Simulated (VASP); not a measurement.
# ReW (Fm-3m) in VASP: single point with PBE

Aim: the single point of ReW with PBE.

All numbers are computed with VASP 6.6.1; they aren't measurements. Logs are shortened: lines on timing, memory, paths and dates and some standing lists are left out, and cuts for length are marked.

**1. The cell of the first run**

It takes space group Fm-3m (No. 225, cubic). Conventional cell: a = 5.178 Å, b = 5.178 Å, c = 5.178 Å, α = 90.00°, β = 90.00°, γ = 90.00°. W (site symmetry m-3m) has 6 Re at 2.59 Å within 3.4 Å. Re (site symmetry m-3m) has 6 W at 2.59 Å within 3.4 Å.

**2. Single point, PBE**

The input, INCAR:

```
SYSTEM = ReW
  PREC = Accurate
  ENCUT = 600
  EDIFF = 1E-6
  ISMEAR = 0
  SIGMA = 0.2222
  LREAL = .FALSE.
  LASPH = .TRUE.
  NELM = 120
  ALGO = Normal
  ISIF = 2
  LWAVE = .FALSE.
  LCHARG = .FALSE.
  GGA = PE
  NBANDS = 18
  GGA_COMPAT = .FALSE.
```

The input, KPOINTS:

```
regular mesh
0
G
  12 12 12
  0 0 0
```

The input, POSCAR:

```
ReW
1.0
    0.0000000000      2.5891678767      2.5891678767
    2.5891678767      0.0000000000      2.5891678767
    2.5891678767      2.5891678767      0.0000000000
W Re
1 1
Direct
    0.0000000000      0.0000000000      0.0000000000
    0.5000000000      0.5000000000      0.5000000000
```

Potentials or basis: VASP PAW PBE potentials, release 64 (W_sv, Re).

Started as:

```console
$ cat potpaw_PBE.64/W_sv/POTCAR potpaw_PBE.64/Re/POTCAR > POTCAR
$ mpirun -np 1 vasp_std > vasp.out
```

OUTCAR:

```text
SYSTEM = ReW
   PREC = Accurate
   ENCUT = 600
   EDIFF = 1E-6
   ISMEAR = 0
   LREAL = .FALSE.
   LASPH = .TRUE.
   NELM = 120
   ISIF = 2
   GGA = PE

 ion  position               nearest neighbor table
   1  0.000  0.000  0.000-   2 2.59   2 2.59   2 2.59   2 2.59   2 2.59   2 2.59
   2  0.500  0.500  0.500-   1 2.59   1 2.59   1 2.59   1 2.59   1 2.59   1 2.59

  LATTYP: Found a face centered cubic cell.
 ALAT       =     5.1783357534

  Lattice vectors:

 A1 = (   0.0000000000,   2.5891678767,   2.5891678767)
 A2 = (   2.5891678767,   0.0000000000,   2.5891678767)
 A3 = (   2.5891678767,   2.5891678767,   0.0000000000)

Analysis of symmetry for initial positions (statically):
=====================================================================
 Subroutine PRICEL returns:
 Original cell was already a primitive cell.

 Routine SETGRP: Setting up the symmetry group for a
 face centered cubic supercell.

 Subroutine GETGRP returns: Found 48 space group operations
 (whereof 48 operations were pure point group operations)
 out of a pool of 48 trial point group operations.

The static configuration has the point symmetry O_h .

Analysis of symmetry for dynamics (positions and initial velocities):
=====================================================================
 Subroutine PRICEL returns:
 Original cell was already a primitive cell.

 Routine SETGRP: Setting up the symmetry group for a
 face centered cubic supercell.

 Subroutine GETGRP returns: Found 48 space group operations
 (whereof 48 operations were pure point group operations)
 out of a pool of 48 trial point group operations.

The dynamic configuration has the point symmetry O_h .

 Subroutine INISYM returns: Found 48 space group operations
 (whereof 48 operations are pure point group operations),
 and found     1 'primitive' translations

----------------------------------------------------------------------------------------

                                     Primitive cell

  volume of cell :      34.7145

  direct lattice vectors                    reciprocal lattice vectors
     0.000000000  2.589167877  2.589167877    -0.193112237  0.193112237  0.193112237
     2.589167877  0.000000000  2.589167877     0.193112237 -0.193112237  0.193112237
     2.589167877  2.589167877  0.000000000     0.193112237  0.193112237 -0.193112237

  length of vectors
     3.661636326  3.661636326  3.661636326     0.334480206  0.334480206  0.334480206

  position of ions in fractional coordinates (direct lattice)
     0.000000000  0.000000000  0.000000000
     0.500000000  0.500000000  0.500000000

  ion indices of the primitive-cell ions
   primitive index   ion index
                 1           1
                 2           2

----------------------------------------------------------------------------------------

 KPOINTS: regular mesh

Automatic generation of k-mesh.
 Grid dimensions read from file:
 generate k-points for:   12   12   12

 Generating k-lattice:

  Cartesian coordinates                     Fractional coordinates (reciprocal lattice)
    -0.016092686  0.016092686  0.016092686     0.083333333  0.000000000  0.000000000
     0.016092686 -0.016092686  0.016092686     0.000000000  0.083333333  0.000000000
     0.016092686  0.016092686 -0.016092686     0.000000000  0.000000000  0.083333333

  Length of vectors
     0.027873350  0.027873350  0.027873350

  Shift w.r.t. Gamma in fractional coordinates (k-lattice)
     0.000000000  0.000000000  0.000000000

 Subroutine IBZKPT returns following result:
 ===========================================

 Found     72 irreducible k-points:

 Following reciprocal coordinates:
            Coordinates               Weight
  0.000000  0.000000  0.000000      1.000000
  0.083333  0.000000  0.000000      8.000000
  0.166667  0.000000  0.000000      8.000000
  0.250000  0.000000  0.000000      8.000000
  0.333333  0.000000  0.000000      8.000000
  0.416667  0.000000  0.000000      8.000000
[... 16 lines left out ...]
  0.500000  0.166667  0.000000     24.000000
 -0.416667  0.166667  0.000000     24.000000
 [... further k-points ...]
   k-points           NKPTS =     72   k-points in BZ     NKDIM =     72   number of bands    NBANDS=     18
   number of dos      NEDOS =    301   number of ions     NIONS =      2
   total plane-waves  NPLWV =  27000
   dimension x,y,z NGX =    30 NGY =   30 NGZ =   30
   dimension x,y,z NGXF=    60 NGYF=   60 NGZF=   60
   ions per type =               1   1
   NGX,Y,Z   is equivalent  to a cutoff of  13.62, 13.62, 13.62 a.u.
   NGXF,Y,Z  is equivalent  to a cutoff of  27.24, 27.24, 27.24 a.u.
 SYSTEM =  ReW
   PREC   = accura    normal or accurate (medium, high low for compatibility)
   ISTART =      0    job   : 0-new  1-cont  2-samecut
   ICHARG =      2    charge: 1-file 2-atom 10-const
   ISPIN  =      1    spin polarized calculation?
   LNONCOLLINEAR =      F non collinear calculations
   LSORBIT =      F    spin-orbit coupling
   LASPH  =      T    aspherical Exc in radial PAW
   ENCUT  =  600.0 eV  44.10 Ry    6.64 a.u.   7.31  7.31  7.31*2*pi/ulx,y,z
   NELM   =    120;   NELMIN=  2; NELMDL= -5     # of ELM steps
   EDIFF  = 0.1E-05   stopping-criterion for ELM
   LREAL  =      F    real-space projection
   EDIFFG = 0.1E-04   stopping-criterion for IOM
   NSW    =      0    number of steps for IOM
   IBRION =     -1    ionic relax: 0-MD 1-quasi-New 2-CG
   NFREE  =      0    steps in history (QN), initial steepest desc. (CG)
   ISIF   =      2    stress and relaxation
   ISYM   =      2    0-nonsym 1-usesym 2-fastsym
   POTIM  = 0.5000    time-step for ionic-motion
   TEBEG  =    0.0;   TEEND  =   0.0 temperature during run
   PSTRESS=    0.0 pullay stress
   NELECT =      21.0000    total number of electrons
   NUPDOWN=      -1.0000    fix difference up-down
   EMIN   =  10.00;   EMAX   =-10.00  energy-range for DOS
   EFERMI =   0.00;   METHOD = LEGACY
   ISMEAR =     0;   SIGMA  =   0.22  broadening in eV -4-tet -1-fermi 0-gaus
   EFERMI_NEDOS =   21; number of points for ismear=-14 and -15
   IALGO  =     38    algorithm
   IMIX   =      4    mixing-type and parameters
     AMIX     =   0.40;   BMIX     =  1.00
     AMIX_MAG =   1.60;   BMIX_MAG =  1.00
  volume/ion in A,a.u.               =      17.36       117.13
  Fermi-wavevector in a.u.,A,eV,Ry     =   1.384558  2.616435 26.082368  1.917000
  Thomas-Fermi vector in A             =   2.509051
   LORBIT       =      0    0 simple, 1 ext, 2 COOP (PROOUT), +10 PAW based schemes
   GGA     = PE    functional components
   LHFCALC =     F    Hartree Fock is set to
   AEXX    =    0.0000 exact exchange contribution
   IVDW    =     0    specifies the selected vdW correction
   LEPSILON=     F    determine dielectric tensor
   LRPA    =     F    only Hartree local field effects (RPA)
 non-spin polarized calculation
 Gauss-broadening in eV      SIGMA  =   0.22
  energy-cutoff  :      600.00
  volume of cell :       34.71
 maximum number of plane-waves:      1185
 NGX is ok and might be reduce to    30

 number of electron      20.9999999 magnetization

 Free energy of the ion-electron system (eV)
  ---------------------------------------------------
  ext. energy  EPLUGINS =         0.00000000
  ---------------------------------------------------
  free energy    TOTEN  =       -22.75299059 eV

  energy without entropy =      -22.70708649  energy(sigma->0) =      -22.73003854

 E-fermi :   8.2913     XC(G=0): -12.8281

 val. band max:        8.2332569574   @ k =  -0.4167   0.4167   0.1667
 cond. band min:       8.3332021094   @ k =  -0.4167   0.0833   0.0000
 fundamental gap:      0.0999451520
 Fermi energy:         8.2913174185

 k-point     1 :       0.0000    0.0000    0.0000
  band No.  band energies     occupation
      1     -65.9409      2.00000
      2     -30.1391      2.00000
      3     -30.1391      2.00000
      4     -30.1391      2.00000
      5      -0.6875      2.00000
      6       3.3636      2.00000
[... 10 lines left out ...]
     17      20.0212      0.00000
     18      20.0212      0.00000

 k-point     2 :       0.0833    0.0000    0.0000
  band No.  band energies     occupation
      1     -65.9405      2.00000
      2     -30.1461      2.00000
      3     -30.1418      2.00000
      4     -30.1418      2.00000
      5      -0.5106      2.00000
      6       3.4783      2.00000
[... 10 lines left out ...]
     17      19.1551      0.00000
     18      20.6835      0.00000

 k-point     3 :       0.1667    0.0000    0.0000
  band No.  band energies     occupation
      1     -65.9393      2.00000
      2     -30.1651      2.00000
      3     -30.1492      2.00000
      4     -30.1492      2.00000
      5       0.0083      2.00000
      6       3.8184      2.00000
[... 10 lines left out ...]
     17      17.3329      0.00000
     18      22.0119      0.00000

 k-point     4 :       0.2500    0.0000    0.0000
  band No.  band energies     occupation
      1     -65.9377      2.00000
      2     -30.1910      2.00000
      3     -30.1593      2.00000
      4     -30.1593      2.00000
      5       0.8289      2.00000
      6       3.9368      2.00000
[... 10 lines left out ...]
     17      18.3827      0.00000
     18      22.4370      0.00000

 k-point     5 :       0.3333    0.0000    0.0000
  band No.  band energies     occupation
      1     -65.9362      2.00000
      2     -30.2167      2.00000
      3     -30.1694      2.00000
      4     -30.1694      2.00000
      5       1.8650      2.00000
      6       4.0221      2.00000
[... 10 lines left out ...]
     17      19.8994      0.00000
     18      22.3837      0.00000

 k-point     6 :       0.4167    0.0000    0.0000
  band No.  band energies     occupation
      1     -65.9351      2.00000
      2     -30.2354      2.00000
      3     -30.1767      2.00000
      4     -30.1767      2.00000
      5       2.9377      2.00000
      6       4.0383      2.00000
[... 10 lines left out ...]
     17      21.2153      0.00000
     18      22.5054      0.00000

 k-point     7 :       0.5000    0.0000    0.0000
  band No.  band energies     occupation
      1     -65.9347      2.00000
      2     -30.2422      2.00000
      3     -30.1794      2.00000
      4     -30.1794      2.00000
      5       3.7009      2.00000
      6       3.7698      2.00000
[... 10 lines left out ...]
     17      21.7329      0.00000
     18      22.6003      0.00000

 k-point     8 :       0.0833    0.0833    0.0000
  band No.  band energies     occupation
      1     -65.9403      2.00000
      2     -30.1515      2.00000
      3     -30.1408      2.00000
      4     -30.1408      2.00000
      5      -0.4573      2.00000
      6       3.4218      2.00000
[... 10 lines left out ...]
     17      19.7113      0.00000
     18      19.7113      0.00000
[... 229 lines left out ...]
     17      18.8042      0.00000
     18      18.8054      0.00000

 k-point    20 :       0.2500    0.1667    0.0000
  band No.  band energies     occupation
      1     -65.9382      2.00000
      2     -30.1939      2.00000
      3     -30.1519      2.00000
      4     -30.1505      2.00000
      5       0.6747      2.00000
      6       3.2594      2.00000
[... 10 lines left out ...]
     17      18.3900      0.00000
     18      18.9763      0.00000

 k-point    21 :       0.3333    0.1667    0.0000
  band No.  band energies     occupation
      1     -65.9371      2.00000
      2     -30.2076      2.00000
      3     -30.1634      2.00000
      4     -30.1586      2.00000
      5       1.4495      2.00000
      6       3.3063      2.00000
[... 10 lines left out ...]
     17      19.1118      0.00000
     18      19.6717      0.00000

 k-point    22 :       0.4167    0.1667    0.0000
  band No.  band energies     occupation
      1     -65.9360      2.00000
      2     -30.2184      2.00000
      3     -30.1748      2.00000
      4     -30.1677      2.00000
      5       2.4104      2.00000
      6       3.4990      2.00000
[... 10 lines left out ...]
     17      19.1973      0.00000
     18      20.2299      0.00000

 k-point    23 :       0.5000    0.1667    0.0000
  band No.  band energies     occupation
      1     -65.9353      2.00000
      2     -30.2258      2.00000
      3     -30.1809      2.00000
      4     -30.1753      2.00000
      5       3.3996      2.00000
      6       3.7011      2.00000
[... 10 lines left out ...]
     17      19.4071      0.00000
     18      20.4823      0.00000

 k-point    24 :      -0.4167    0.1667    0.0000
  band No.  band energies     occupation
      1     -65.9351      2.00000
      2     -30.2289      2.00000
      3     -30.1794      2.00000
      4     -30.1790      2.00000
      5       3.4870      2.00000
      6       4.0446      2.00000
[... 10 lines left out ...]
     17      19.5180      0.00000
     18      20.5991      0.00000

 [... further k-points ...]

------------------------ aborting loop because EDIFF is reached ----------------------------------------

  FORCE on cell =-STRESS in cart. coord.  units (eV):
  Direction    XX          YY          ZZ          XY          YZ          ZX
  --------------------------------------------------------------------------------------
  -------------------------------------------------------------------------------------
  Total        1.2589886      1.2589886      1.2589886      0.0000000      0.0000000     -0.0000000
  in kB       58.1061036     58.1061036     58.1061036      0.0000000      0.0000000     -0.0000000
  external PRESSURE =      58.1061036 kB  Pullay stress =       0.0000000 kB

 VOLUME and BASIS-vectors are now :
 -----------------------------------------------------------------------------
  energy-cutoff  :      600.00
  volume of cell :       34.71
      direct lattice vectors                 reciprocal lattice vectors
     0.000000000  2.589167877  2.589167877    -0.193112237  0.193112237  0.193112237
     2.589167877  0.000000000  2.589167877     0.193112237 -0.193112237  0.193112237
     2.589167877  2.589167877  0.000000000     0.193112237  0.193112237 -0.193112237

 POSITION                                       TOTAL-FORCE (eV/Angst)
 -----------------------------------------------------------------------------------
      0.00000      0.00000      0.00000         0.000000     -0.000000     -0.000000
      2.58917      2.58917      2.58917         0.000000      0.000000      0.000000
 -----------------------------------------------------------------------------------
    total drift:                               -0.000000      0.000000      0.000000

  FREE ENERGIE OF THE ION-ELECTRON SYSTEM (eV)
  ---------------------------------------------------
  free  energy   TOTEN  =       -22.7529905887 eV

  energy  without entropy=      -22.7070864884  energy(sigma->0) =      -22.73003854
```

It took 31 s on 1 thread of Intel Xeon 8481C, shared host; peak memory 0.21 GiB.

Results:

```
Free energy            : -22.7530 eV
Pressure               : 5.8 GPa
Band gap on the k mesh : zero (an odd number of electrons rules out a gap without spin polarisation)
```

Caveat: the cell stands under pressure; spin-orbit coupling is left out, which moves the levels of the heavy elements.

The gap in the log of VASP goes by the Fermi energy; the results here count the filled bands.